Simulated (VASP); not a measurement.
# Pd (Fm-3m) in VASP: relaxation of cell and atoms with r2SCAN+rVV10

Aim: the relaxation of cell and atoms of Pd with r2SCAN+rVV10.

Everything below comes from runs of VASP 6.6.1. Logs are shortened: lines on timing, memory, paths and dates and some standing lists are left out, and cuts for length are marked.

### 1 The cell of the first run

Symmetry: Fm-3m, No. 225, cubic system. Conventional cell: a = 3.880 Å, b = 3.880 Å, c = 3.880 Å, α = 90.00°, β = 90.00°, γ = 90.00°. Within 3.6 Å of Pd (site symmetry m-3m) lie 12 Pd at 2.74 Å.

### 2 Relaxation of cell and atoms, r2SCAN+rVV10

POSCAR reads:

```
Pd
1.0
    0.0000000000      1.9400000000      1.9400000000
    1.9400000000      0.0000000000      1.9400000000
    1.9400000000      1.9400000000      0.0000000000
Pd
1
Direct
    0.0000000000      0.0000000000      0.0000000000
```

INCAR.step1 reads:

```
SYSTEM = Pd
PREC     = Accurate       ! precision mode
ENCUT    = 550            ! plane-wave cutoff, eV
ISMEAR   = 0              ! smearing method
SIGMA    = 0.1            ! smearing width, eV
LREAL    = .False.        ! projectors in reciprocal space
LASPH    = .True.         ! aspherical terms in the spheres
NELM     = 120            ! most SCF steps
GGA      = PE             ! functional
ALGO     = Normal         ! electronic algorithm
EDIFF    = 1E-5           ! SCF threshold, eV
LWAVE    = .True.         ! write WAVECAR
LCHARG   = .False.        ! write CHGCAR
GGA_COMPAT= .False.      
IBRION   = 2              ! ionic algorithm
ISIF     = 3              ! what is computed and relaxed
EDIFFG   = -0.005         ! ionic threshold
NELMIN   = 4            
NSW      = 100            ! ionic steps
```

INCAR.step2 reads:

```
SYSTEM = Pd
PREC     = Accurate       ! precision mode
ENCUT    = 550            ! plane-wave cutoff, eV
EDIFF    = 1E-7           ! SCF threshold, eV
ISMEAR   = 0              ! smearing method
SIGMA    = 0.1            ! smearing width, eV
LREAL    = .False.        ! projectors in reciprocal space
LASPH    = .True.         ! aspherical terms in the spheres
NELM     = 120            ! most SCF steps
ALGO     = Normal         ! electronic algorithm
ISIF     = 3              ! what is computed and relaxed
LWAVE    = .False.        ! write WAVECAR
LCHARG   = .False.        ! write CHGCAR
METAGGA  = R2SCAN         ! meta-GGA
LMIXTAU  = .True.       
LUSE_VDW = .True.       
IVDW_NL  = 2            
BPARAM   = 11.95        
CPARAM   = 0.0093       
IBRION   = 2              ! ionic algorithm
NSW      = 100            ! ionic steps
EDIFFG   = -0.002         ! ionic threshold
ISTART   = 1            
GGA_COMPAT= .False.      
NELMIN   = 4
```

KPOINTS reads:

```
regular mesh
0
Gamma
  18 18 18
  0 0 0
```

Potentials or basis: VASP PAW PBE potentials, release 64 (Pd).

Started as:

```sh
$ cat potpaw_PBE.64/Pd/POTCAR > POTCAR
$ cp INCAR.step1 INCAR
$ mpirun -np 1 vasp_std > vasp.out
$ cp INCAR.step2 INCAR
$ mpirun -np 1 vasp_std > vasp.out
```

OUTCAR:

```text
SYSTEM = Pd
   PREC = Accurate
   ENCUT = 550
   EDIFF = 1E-7
   ISMEAR = 0
   LREAL = .False.
   LASPH = .True.
   NELM = 120
   ISIF = 3
   METAGGA = R2SCAN
   IVDW_NL = 2
   BPARAM = 11.95
   IBRION = 2
   NSW = 100
   EDIFFG = -0.002
   ISTART = 1
   NELMIN = 4

 ion  position               nearest neighbor table
   1  0.000  0.000  0.000-

  LATTYP: Found a face centered cubic cell.
 ALAT       =     3.8800000000

  Lattice vectors:

 A1 = (   0.0000000000,   1.9400000000,   1.9400000000)
 A2 = (   1.9400000000,   0.0000000000,   1.9400000000)
 A3 = (   1.9400000000,   1.9400000000,   0.0000000000)

Analysis of symmetry for initial positions (statically):
=====================================================================
 Subroutine PRICEL returns:
 Original cell was already a primitive cell.

 Routine SETGRP: Setting up the symmetry group for a
 face centered cubic supercell.

 Subroutine GETGRP returns: Found 48 space group operations
 (whereof 48 operations were pure point group operations)
 out of a pool of 48 trial point group operations.

The static configuration has the point symmetry O_h .

Analysis of symmetry for dynamics (positions and initial velocities):
=====================================================================
 Subroutine PRICEL returns:
 Original cell was already a primitive cell.

 Routine SETGRP: Setting up the symmetry group for a
 face centered cubic supercell.

 Subroutine GETGRP returns: Found 48 space group operations
 (whereof 48 operations were pure point group operations)
 out of a pool of 48 trial point group operations.

The dynamic configuration has the point symmetry O_h .

 Subroutine INISYM returns: Found 48 space group operations
 (whereof 48 operations are pure point group operations),
 and found     1 'primitive' translations

----------------------------------------------------------------------------------------

                                     Primitive cell

  volume of cell :      14.6028

  direct lattice vectors                    reciprocal lattice vectors
     0.000000000  1.940000000  1.940000000    -0.257731959  0.257731959  0.257731959
     1.940000000  0.000000000  1.940000000     0.257731959 -0.257731959  0.257731959
     1.940000000  1.940000000  0.000000000     0.257731959  0.257731959 -0.257731959

  length of vectors
     2.743574311  2.743574311  2.743574311     0.446404847  0.446404847  0.446404847

  position of ions in fractional coordinates (direct lattice)
     0.000000000  0.000000000  0.000000000

  ion indices of the primitive-cell ions
   primitive index   ion index
                 1           1

----------------------------------------------------------------------------------------

 KPOINTS: regular mesh

Automatic generation of k-mesh.
 Grid dimensions read from file:
 generate k-points for:   18   18   18

 Generating k-lattice:

  Cartesian coordinates                     Fractional coordinates (reciprocal lattice)
    -0.014318442  0.014318442  0.014318442     0.055555556  0.000000000  0.000000000
     0.014318442 -0.014318442  0.014318442     0.000000000  0.055555556  0.000000000
     0.014318442  0.014318442 -0.014318442     0.000000000  0.000000000  0.055555556

  Length of vectors
     0.024800269  0.024800269  0.024800269

  Shift w.r.t. Gamma in fractional coordinates (k-lattice)
     0.000000000  0.000000000  0.000000000

 Subroutine IBZKPT returns following result:
 ===========================================

 Found    195 irreducible k-points:

 Following reciprocal coordinates:
            Coordinates               Weight
  0.000000  0.000000  0.000000      1.000000
  0.055556  0.000000  0.000000      8.000000
  0.111111  0.000000  0.000000      8.000000
  0.166667  0.000000  0.000000      8.000000
  0.222222  0.000000  0.000000      8.000000
  0.277778  0.000000  0.000000      8.000000
[... 16 lines left out ...]
 -0.277778  0.055556  0.000000     24.000000
 -0.222222  0.055556  0.000000     24.000000
 [... further k-points ...]
   k-points           NKPTS =    195   k-points in BZ     NKDIM =    195   number of bands    NBANDS=      9
   number of dos      NEDOS =    301   number of ions     NIONS =      1
   total plane-waves  NPLWV =  13824
   dimension x,y,z NGX =    24 NGY =   24 NGZ =   24
   dimension x,y,z NGXF=    48 NGYF=   48 NGZF=   48
   ions per type =               1
   NGX,Y,Z   is equivalent  to a cutoff of  14.54, 14.54, 14.54 a.u.
   NGXF,Y,Z  is equivalent  to a cutoff of  29.09, 29.09, 29.09 a.u.
 SYSTEM =  Pd
   PREC   = accura    normal or accurate (medium, high low for compatibility)
   ISTART =      1    job   : 0-new  1-cont  2-samecut
   ICHARG =      0    charge: 1-file 2-atom 10-const
   ISPIN  =      1    spin polarized calculation?
   LNONCOLLINEAR =      F non collinear calculations
   LSORBIT =      F    spin-orbit coupling
   LASPH  =      T    aspherical Exc in radial PAW
   ENCUT  =  550.0 eV  40.42 Ry    6.36 a.u.   5.25  5.25  5.25*2*pi/ulx,y,z
   NELM   =    120;   NELMIN=  4; NELMDL=  0     # of ELM steps
   EDIFF  = 0.1E-06   stopping-criterion for ELM
   LREAL  =      F    real-space projection
   EDIFFG = -.2E-02   stopping-criterion for IOM
   NSW    =    100    number of steps for IOM
   IBRION =      2    ionic relax: 0-MD 1-quasi-New 2-CG
   NFREE  =      1    steps in history (QN), initial steepest desc. (CG)
   ISIF   =      3    stress and relaxation
   ISYM   =      2    0-nonsym 1-usesym 2-fastsym
   POTIM  = 0.5000    time-step for ionic-motion
   TEBEG  =    0.0;   TEEND  =   0.0 temperature during run
   PSTRESS=    0.0 pullay stress
   NELECT =      10.0000    total number of electrons
   NUPDOWN=      -1.0000    fix difference up-down
   EMIN   =  10.00;   EMAX   =-10.00  energy-range for DOS
   EFERMI =   0.00;   METHOD = LEGACY
   ISMEAR =     0;   SIGMA  =   0.10  broadening in eV -4-tet -1-fermi 0-gaus
   EFERMI_NEDOS =   21; number of points for ismear=-14 and -15
   IALGO  =     38    algorithm
   IMIX   =      4    mixing-type and parameters
     AMIX     =   0.40;   BMIX     =  1.00
     AMIX_MAG =   1.60;   BMIX_MAG =  1.00
  volume/ion in A,a.u.               =      14.60        98.54
  Fermi-wavevector in a.u.,A,eV,Ry     =   1.442989  2.726854 28.330296  2.082218
  Thomas-Fermi vector in A             =   2.561447
   LORBIT       =      0    0 simple, 1 ext, 2 COOP (PROOUT), +10 PAW based schemes
   METAGGA = R2SCAN    functional components
   LHFCALC =     F    Hartree Fock is set to
   AEXX    =    0.0000 exact exchange contribution
   IVDW_NL    =     2    kernel type
   BPARAM     =11.9500
   IVDW    =     0    specifies the selected vdW correction
   LEPSILON=     F    determine dielectric tensor
   LRPA    =     F    only Hartree local field effects (RPA)
 conjugate gradient relaxation of ions
 non-spin polarized calculation
 Gauss-broadening in eV      SIGMA  =   0.10
  energy-cutoff  :      550.00
  volume of cell :       14.60
 maximum number of plane-waves:       444
 NGX is ok and might be reduce to    24

--------------------------------------- Ionic step        1  -------------------------------------------

 number of electron      10.0000000 magnetization

 Free energy of the ion-electron system (eV)
  ---------------------------------------------------
  ext. energy  EPLUGINS =         0.00000000
  ---------------------------------------------------
  free energy    TOTEN  =       -22.68293200 eV

  energy without entropy =      -22.67219615  energy(sigma->0) =      -22.67756407

------------------------ aborting loop because EDIFF is reached ----------------------------------------

  FORCE on cell =-STRESS in cart. coord.  units (eV):
  Direction    XX          YY          ZZ          XY          YZ          ZX
  --------------------------------------------------------------------------------------
  -------------------------------------------------------------------------------------
  Total        0.2419420      0.2419420      0.2419420      0.0000000     -0.0000000      0.0000000
  in kB       26.5452417     26.5452417     26.5452417      0.0000000     -0.0000000      0.0000000
  external PRESSURE =      26.5452417 kB  Pullay stress =       0.0000000 kB
[... 55 lines left out ...]
  energy  without entropy=      -22.6690589497  energy(sigma->0) =      -22.67463668

--------------------------------------- Ionic step        3  -------------------------------------------

 number of electron       9.9999999 magnetization

 Free energy of the ion-electron system (eV)
  ---------------------------------------------------
  ext. energy  EPLUGINS =         0.00000000
  ---------------------------------------------------
  free energy    TOTEN  =       -22.68446561 eV

  energy without entropy =      -22.67357846  energy(sigma->0) =      -22.67902204

 E-fermi :   9.5481     XC(G=0): -14.1480

 val. band max:        9.5336055280   @ k =   0.5000   0.1111   0.0000
 cond. band min:       9.5562345848   @ k =  -0.4444   0.3889   0.1111
 fundamental gap:      0.0226290568
 Fermi energy:         9.5481143150

 k-point     1 :       0.0000    0.0000    0.0000
  band No.  band energies     occupation
      1       2.3487      2.00000
      2       6.6408      2.00000
      3       6.6408      2.00000
      4       6.6408      2.00000
      5       8.2469      2.00000
      6       8.2469      2.00000
      7      27.5463      0.00000
      8      32.5177      0.00000
      9      32.5177      0.00000
[... 265 lines left out ...]
 k-point    24 :      -0.2222    0.0556    0.0000
  band No.  band energies     occupation
      1       4.0839      2.00000
      2       6.4456      2.00000
      3       6.9673      2.00000
      4       6.9977      2.00000
      5       8.1421      2.00000
      6       8.6881      2.00000
      7      25.1596      0.00000
      8      28.6342      0.00000
      9      31.9807      0.00000

 [... further k-points ...]

------------------------ aborting loop because EDIFF is reached ----------------------------------------

  FORCE on cell =-STRESS in cart. coord.  units (eV):
  Direction    XX          YY          ZZ          XY          YZ          ZX
  --------------------------------------------------------------------------------------
  -------------------------------------------------------------------------------------
  Total        0.0008569      0.0008569      0.0008569     -0.0000000      0.0000000     -0.0000000
  in kB        0.0928106      0.0928106      0.0928106     -0.0000000      0.0000000     -0.0000000
  external PRESSURE =       0.0928106 kB  Pullay stress =       0.0000000 kB
[... 16 lines left out ...]
  FREE ENERGIE OF THE ION-ELECTRON SYSTEM (eV)
  ---------------------------------------------------
  free  energy   TOTEN  =       -22.6844656138 eV

  energy  without entropy=      -22.6735784612  energy(sigma->0) =      -22.67902204

 reached required accuracy - stopping structural energy minimisation
```

Wall time 6.3 min (1 thread of Intel Xeon 8481C, shared host); peak memory 0.25 GiB.

Results:

```
Free energy                           : -22.6845 eV
Relaxed volume                        : 14.79 Å³/atom
Relaxed cell                          : a = 2.755 Å, b = 2.755 Å, c = 2.755 Å, α = 60.00°, β = 60.00°, γ = 60.00°
Space group after relaxing (to 0.1 Å) : Fm-3m (No. 225)
Energy gained by relaxing             : 1.5 meV/atom
Ionic steps                           : 3
Pressure after relaxing               : 0.0 GPa
Band gap on the k mesh                : zero (bands 5 and 6 overlap by 1.67 eV)
```

The path:
| step | energy change (eV) | largest force (eV/Å) | pressure (GPa) | volume (Å³) |
| --- | --- | --- | --- | --- |
| 1 | 0.0000 | 0.0000 | 2.65 | 14.60 |
| 2 | 0.0027 | 0.0000 | -4.04 | 15.12 |
| 3 | -0.0015 | 0.0000 | 0.01 | 14.79 |

Final structure:
```
Pd
1.0
     0.00000    1.94839    1.94839
     1.94839    0.00000    1.94839
     1.94839    1.94839    0.00000
Pd
1
Direct
  0.00000 0.00000 0.00000
```

Levels at points of the mesh, in eV from the Fermi level:
```tsv
k point	band 3	band 4	band 5	band 6	band 7	band 8
(0.00, 0.00, 0.00)	-2.91	-2.91	-1.30	-1.30	18.00	22.97
(0.50, 0.00, 0.00)	-2.98	-0.04	-0.04	1.26	7.68	17.39
(0.50, 0.50, 0.00)	-0.10	0.31	0.31	3.63	11.26	13.89
```

Caveat: the PAW data sets were made with another functional, which shifts forces and pressure a little.

The gap in the log of VASP goes by the Fermi energy; the results here count the filled bands.